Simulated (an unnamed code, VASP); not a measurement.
## Te: VASP beside the unnamed code

```
Te
1.0
     4.04379   -2.27918   -0.06532
     3.97561    2.15793    0.06357
    -0.10034    0.18078    6.37944
Te
3
Direct
  0.73919 0.71984 0.67740
  0.25174 0.30170 0.33772
  0.00906 0.97846 0.98488
```

Change from the starting cell: all atoms moved at random, cell strained at random.

Alike in both runs: task single point; functional PBE; k mesh 10 × 10 × 6; occupations gaussian, width 0.1 eV; no spin polarisation.

|  | VASP | unnamed code |
| --- | --- | --- |
| version | VASP 6.6.1 | unnamed code |
| potentials or method | VASP PAW PBE potentials, release 64 (Te) | scalar-relativistic, plane waves, PAW |
| plane-wave cutoff (eV) | 520 | 420 |
| valence electrons in the cell | 18 | 48 |

```tsv
	VASP	unnamed code	unnamed code less VASP
gap on the k mesh at the Fermi level (eV)	none	none	-
pressure (GPa)	-2.3	-2.3	+0.02
traceless stress, the component that is largest in VASP (GPa)	1.06	1.06	0.000
rms of the force components (eV/Å)	0.359	0.360	+0.0005
```

Atom by atom the forces differ by 0.002 eV/Å (rms over components). A gap of «none» marks a metal or a gap that the smearing closes. VASP's potentials hold 18 valence electrons a cell and the unnamed code's 48, so a difference there can come from the potentials and not from the codes.

Spin-orbit coupling is off throughout.

How long it took:

|  | VASP | unnamed code |
| --- | --- | --- |
| wall time | not given | 104 s |
| run on | 1 core | 1 thread |
| processor | Intel Xeon 6975P-C (Granite Rapids) | not recorded |
| launch command | `mpirun -np 1 vasp_std > vasp.out` | `dft run input.yaml --threads 1 --pin off --max-ram 1331MiB --backend cpu --events-out ev --progress --plain --runs-dir out` |

Each time is that of a single run on a shared host, so it is rough. A run may also have computed things that aren't shown. The unnamed code was a development build. These times show the scale of the cost.
